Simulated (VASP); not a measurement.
Write the native input for VASP 6.6.1 that does the following.

```yaml
Task: single point
Functional: r2SCAN
Potentials_or_basis: VASP PAW PBE potentials, release 64 (Lu)
Cutoff: 520 eV
k_mesh: 13 × 13 × 13
Occupations: fermi-dirac, width 0.1 eV
Spin: no spin polarisation
Dipole_correction: no
Further_INCAR_settings: ALGO = Normal; EDIFF = 1e-07; NBANDS = 18
```

Lu:

```
CELL_PARAMETERS angstrom
-1.99955 1.99955 1.99955
1.99955 -1.99955 1.99955
1.99955 1.99955 -1.99955
ATOMIC_POSITIONS crystal
Lu 0.00000 0.00000 0.00000
```

This isn't the form of Lu at room conditions, which is hcp.

These files were run (other wordings do the same):

POSCAR

```
Lu
1.0
   -1.9995506769      1.9995506769      1.9995506769
    1.9995506769     -1.9995506769      1.9995506769
    1.9995506769      1.9995506769     -1.9995506769
Lu
1
Direct
    0.0000000000      0.0000000000      0.0000000000
```

INCAR.step1

```
PREC = Accurate
ENCUT = 520
ISMEAR = -1
SIGMA = 0.1
LREAL = False
LASPH = True
NELM = 60
NBANDS = 18
GGA = PE
ALGO = Normal
EDIFF = 1E-4
LWAVE = True
LCHARG = False
```

INCAR.step2

```
PREC = Accurate
ENCUT = 520
EDIFF = 1E-7
ISMEAR = -1
SIGMA = 0.1
LREAL = False
LASPH = True
NELM = 60
ALGO = Normal
ISIF = 2
LWAVE = False
LCHARG = True
METAGGA = R2SCAN
LMIXTAU = True
LELF = True
LVHAR = True
NBANDS = 18
ISTART = 1
```

KPOINTS

```
regular mesh
0
Gamma
  13 13 13
```

Potentials or basis: VASP PAW PBE potentials, release 64 (Lu).

The run is started by

```console
$ cat potpaw_PBE.64/Lu/POTCAR > POTCAR
$ cp INCAR.step1 INCAR
$ mpirun -np 1 vasp_std > vasp.out
$ cp INCAR.step2 INCAR
$ mpirun -np 1 vasp_std > vasp.out
```

It gave:

| Quantity | Value |
| --- | --- |
| Pressure | -2.8 GPa |
| Band gap on the k mesh | zero (an odd number of electrons rules out a gap without spin polarisation) |

Caveat: the PAW data sets were made with another functional, which shifts forces and pressure a little; spin-orbit coupling is left out, which moves the levels of the heavy elements.

It took 7.2 min on 1 thread of Intel Xeon 8259CL, on a shared host, peak memory 0.21 GiB.
